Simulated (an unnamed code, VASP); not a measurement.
This is a calculation of RbCl for the unnamed code.

input.yaml

```yaml
crystal:
  lattice:
    - [0.0, 3.2956827511, 3.2956827511]
    - [3.2956827511, 0.0, 3.2956827511]
    - [3.2956827511, 3.2956827511, 0.0]
  atoms:
    - { symbol: Rb, position: [0.0, 0.0, 0.0] }
    - { symbol: Cl, position: [0.5, 0.5, 0.5] }
kpoints:
  mp_grid: { grid: [7, 7, 7] }
scf:
  occupations: { method: fermi_dirac, width: 0.05 }
hamiltonian:
  xc: lda
  pseudopotentials: { kind: all_electron, lapw: { basis_error: 0.001 } }
output:
  forces: true
  stress: true
  eigenvalues: true
```

Potentials or basis: all-electron LAPW, scalar-relativistic.

The run is started by

```bash
$ dft run input.yaml --threads 1 --pin off --max-ram 3072MiB --backend cpu --events-out ev --progress --plain --runs-dir out
```

**Question.** Set up the same calculation for VASP 6.6.1. Potentials there: VASP PAW LDA potentials, release 64 (Rb_sv, Cl).

**Answer.** As run (the cutoff follows the program's own potentials):

File INCAR:

```
ALGO = Normal ; EDIFF = 1E-6
ENCUT = 500 ; GGA = CA
GGA_COMPAT = False ; ISIF = 2
ISMEAR = -1 ; LASPH = True
LCHARG = True ; LELF = True
LREAL = False ; LVHAR = True
LWAVE = False ; NBANDS = 15
NELM = 120 ; PREC = Accurate
SIGMA = 0.05
```

File KPOINTS:

```
k-points
0
Gamma
  7 7 7
```

POSCAR

```
RbCl
1.0
    0.0000000000      3.2956827511      3.2956827511
    3.2956827511      0.0000000000      3.2956827511
    3.2956827511      3.2956827511      0.0000000000
Rb Cl
1 1
Direct
    0.0000000000      0.0000000000      0.0000000000
    0.5000000000      0.5000000000      0.5000000000
```

Potentials or basis: VASP PAW LDA potentials, release 64 (Rb_sv, Cl).

The run is started by

```console
$ cat potpaw_LDA.64/Rb_sv/POTCAR potpaw_LDA.64/Cl/POTCAR > POTCAR
$ mpirun -np 1 vasp_std > vasp.out
```

Both were run:

|  | VASP | unnamed code | unnamed code less VASP |
| --- | --- | --- | --- |
| gap on the k mesh at the Fermi level (eV) | 4.54 | 4.54 | -0.006 |
| least direct gap on the mesh (eV) | 4.54 | 4.54 | -0.006 |
| pressure (GPa) | -1.7 | -1.7 | -0.01 |

LDA's correlation is that of Perdew and Zunger in VASP and of Perdew and Wang (1992) in the unnamed code. The unnamed code ran all-electron here, and VASP with PAW potentials.

Cost of the runs:

|  | unnamed code | VASP |
| --- | --- | --- |
| wall time | 3.7 s | not given |
| run on | 1 thread | 1 core |
| processor | Arm Neoverse V1 | AMD EPYC 7R43 (Zen 3) |
| launch command | `dft run input.yaml --threads 1 --pin off --max-ram 3072MiB --backend cpu --events-out ev --progress --plain --runs-dir out` | `mpirun -np 1 vasp_std > vasp.out` |

Each run was timed once on a host shared with other jobs, which can slow it. A time includes anything else that the run computed. The unnamed code was a development build.
